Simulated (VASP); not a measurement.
# ZnS: relaxation of cell and atoms with LDA

ZnS:

```xyz
2
Lattice="0.0000 2.6483 2.6483 2.6483 0.0000 2.6483 2.6483 2.6483 0.0000" Properties=species:S:1:pos:R:3 pbc="T T T"
Zn    0.0000    0.0000    0.0000
S     3.9725    3.9725    3.9725
```

```
Program                : VASP 6.6.1
Task                   : relaxation of cell and atoms
Functional             : LDA
Potentials or basis    : VASP PAW LDA potentials, release 64 (Zn, S)
Cutoff                 : 500 eV
k mesh                 : 10 × 10 × 10
Occupations            : gaussian, width 0.01 eV
Spin                   : no spin polarisation
Target pressure        : -3 GPa
Dipole correction      : no
Further INCAR settings : ALGO = Normal; EDIFF = 1e-07; IBRION = 2; EDIFFG = -0.001; NSW = 80; ISIF = 3
```

```yaml
Relaxed_volume: 19.34 Å³/atom
Relaxed_cell: a = 3.796 Å, b = 3.796 Å, c = 3.796 Å, α = 60.00°, β = 60.00°, γ = 60.00°
Space_group_after_relaxing_to_0.1_Å: F-43m (No. 216)
Energy_change_on_relaxing_the_run_minimises_the_enthalpy: +6.9 meV/atom
Ionic_steps: 3
Pressure_after_relaxing: -3.0 GPa
Band_gap_on_the_k_mesh: 1.98 eV
```

Step by step:
| step | energy change (eV) | largest force (eV/Å) | pressure (GPa) | volume (Å³) |
| --- | --- | --- | --- | --- |
| 1 | 0.0000 | 0.0000 | 0.25 | 37.15 |
| 2 | 0.0252 | 0.0000 | -3.96 | 39.21 |
| 3 | 0.0137 | 0.0000 | -2.99 | 38.68 |

Final structure:
```
Zn S
1.0
     0.00000    2.68427    2.68427
     2.68427    0.00000    2.68427
     2.68427    2.68427    0.00000
Zn S
1 1
Direct
  0.00000 0.00000 0.00000
  0.75000 0.75000 0.75000
```

Levels at points of the mesh, in eV from the valence-band top:
| k point | band 5 | band 6 | band 7 | band 8 | band 9 | band 10 | band 11 | band 12 | band 13 |
| --- | --- | --- | --- | --- | --- | --- | --- | --- | --- |
| (0.00, 0.00, 0.00) | -6.07 | -6.07 | 0.00 | 0.00 | 0.00 | 1.98 | 6.24 | 6.24 | 6.24 |
| (0.50, 0.00, 0.00) | -6.04 | -5.86 | -5.51 | -0.91 | -0.91 | 3.15 | 6.78 | 6.78 | 8.70 |
| (0.50, 0.50, 0.00) | -5.99 | -5.84 | -4.74 | -2.32 | -2.32 | 3.15 | 3.90 | 10.86 | 11.91 |

It took 54 s on 1 thread of Intel Xeon 8481C, with other jobs on the host, peak memory 0.15 GiB.

Caveat: the cell is relaxed towards a set pressure, so the run minimises the enthalpy, not the energy.
